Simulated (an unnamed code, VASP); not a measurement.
**Two plane-wave programs on N**

The input INCAR:

```
SYSTEM = N
PREC = Accurate
ENCUT = 600
EDIFF = 1E-6
ISMEAR = 0
SIGMA = 0.1
LREAL = .FALSE.
LASPH = .TRUE.
NELM = 120
ALGO = Normal
ISIF = 2
LWAVE = .FALSE.
LCHARG = .FALSE.
GGA = PE
NBANDS = 12
GGA_COMPAT = .FALSE.
```

Contents of KPOINTS:

```
regular mesh
0
G
  9 9 9
  0 0 0
```

Contents of POSCAR:

```
N
1.0
    1.4236501452      0.8219447946      2.6796208346
   -1.4236501452      0.8219447946      2.6796208346
    0.0000000000     -1.6438895891      2.6796208346
N
2
Direct
    0.2514467217      0.2514467217      0.2514467217
    0.7485532783      0.7485532783      0.7485532783
```

Input for the unnamed code:

```yaml
crystal:
  lattice:
    - [1.4236501452, 0.8219447946, 2.6796208346]
    - [-1.4236501452, 0.8219447946, 2.6796208346]
    - [0.0, -1.6438895891, 2.6796208346]
  atoms:
    - { symbol: "N", position: [0.2514467217, 0.2514467217, 0.2514467217] }
    - { symbol: "N", position: [0.7485532783, 0.7485532783, 0.7485532783] }
basis:
  ecutwfc: 420
kpoints:
  mp_grid: { grid: [9, 9, 9] }
hamiltonian:
  xc: pbe
scf:
  occupations: { method: gaussian, width: 0.1 }
output:
  forces: true
  stress: true
  eigenvalues: true
```

Alike in both runs: task single point; functional PBE; k mesh 9 × 9 × 9; occupations gaussian, width 0.1 eV; no spin polarisation.

```csv
,VASP,unnamed code
version,VASP 6.6.1,unnamed code
potentials or method,"VASP PAW PBE potentials, release 64 (N)","scalar-relativistic, plane waves, PAW"
plane-wave cutoff (eV),600,420
valence electrons in the cell,10,10
```

```tsv
	VASP	unnamed code	unnamed code less VASP
gap on the k mesh at the Fermi level (eV)	none	none	-
pressure (GPa)	-37.0	-36.6	+0.43
traceless stress, the component that is largest in VASP (GPa)	-21.04	-21.03	+0.010
rms of the force components (eV/Å)	0.571	0.573	+0.0021
```

Atom by atom the forces differ by 0.002 eV/Å (rms over components). A gap of «none» marks a metal or a gap that the smearing closes. Both programs put the cell under strong tension, so it lies far from rest at this level.

Noted on VASP's run: the cell as given lies far from equilibrium.

How long it took:

- unnamed code: 2.4 s of wall time on 1 thread (processor not recorded), started by `dft run input.yaml --threads 1 --pin off --max-ram 1331MiB --backend cpu --events-out ev --progress --plain --runs-dir out`.

Each run was timed once on a shared host, so it is rough. A time includes anything else that the run computed. The unnamed code was a development build. These times show the scale of the cost.
